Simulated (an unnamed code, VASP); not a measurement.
## Two plane-wave programs on Tl

File INCAR:

```
PREC = Accurate
ENCUT = 520
EDIFF = 1E-8
ISMEAR = -1
SIGMA = 0.05
LREAL = False
LASPH = True
NELM = 100
ALGO = Normal
ISIF = 2
LWAVE = False
LCHARG = False
GGA = CA
LEFG = True
NBANDS = 20
```

The input KPOINTS:

```
Automatic mesh
0
Gamma
  11 11 6
```

The input POSCAR:

```
Tl
1.0
    3.4559983565      0.0000000000      0.0000000000
   -1.7279991783      2.9929823722      0.0000000000
    0.0000000000      0.0000000000      5.5250000000
Tl
2
Direct
    0.3333333333      0.6666666667      0.2500000000
    0.6666666667      0.3333333333      0.7500000000
```

Input for the unnamed code:

```yaml
crystal:
  lattice:
    - [3.4559983565, 0.0, 0.0]
    - [-1.7279991783, 2.9929823722, 0.0]
    - [0.0, 0.0, 5.525]
  atoms:
    - { symbol: Tl, position: [0.3333333333, 0.6666666667, 0.25] }
    - { symbol: Tl, position: [0.6666666667, 0.3333333333, 0.75] }
kpoints:
  mp_grid: { grid: [11, 11, 6] }
  band_path:
    path:
      - [0.0, 0.0, 0.0]
      - [0.5, 0.0, 0.0]
      - [0.3333333333, 0.3333333333, 0.0]
      - [0.0, 0.0, 0.0]
      - [0.0, 0.0, 0.5]
      - [0.5, 0.0, 0.5]
      - [0.3333333333, 0.3333333333, 0.5]
      - [0.0, 0.0, 0.5]
      - [0.5, 0.0, 0.5]
    npoints: 14
scf:
  occupations: { method: fermi_dirac, width: 0.05 }
hamiltonian:
  xc: lda
  pseudopotentials: { kind: paw }
output:
  forces: true
  stress: true
  eigenvalues: true
  efg: { contact_densities: true }
  populations: true
  bader: true
  dos: { projected: true, de: 0.2, e_range: [-14, 8] }
  write_density: true
  write_potential: true
  elf: true
  volumetric_format: npy
```

Alike in both runs: task electric field gradients; functional LDA; k mesh 11 × 11 × 6; occupations fermi-dirac, width 0.05 eV; no spin polarisation.

```csv
,VASP,unnamed code
version,VASP 6.6.1,unnamed code
potentials or method,"VASP PAW LDA potentials, release 64 (Tl_d)","PAW with the unnamed code's default frozen-core files, scalar-relativistic"
plane-wave cutoff (eV),520,420
valence electrons in the cell,26,26
```

|  | VASP | unnamed code | unnamed code less VASP |
| --- | --- | --- | --- |
| pressure (GPa) | -1.7 | -1.8 | -0.04 |
| size of Vzz on the site where it differs most (V/Å²) | 23.0 | 23.2 | +0.15 |

LDA's correlation is that of Perdew and Zunger in VASP and of Perdew and Wang (1992) in the unnamed code.

Spin-orbit coupling is off throughout.

How long it took:

- unnamed code: 13 s of wall time on 1 thread of an Arm Neoverse V2, started by `dft run input.yaml --threads 1 --pin off --max-ram 3072MiB --backend cpu --events-out ev --progress --plain --runs-dir out`.

Each run was timed once on a host shared with other jobs, which can slow it. A time includes anything else that the run computed. The unnamed code was a development build. These times show the scale of the cost.
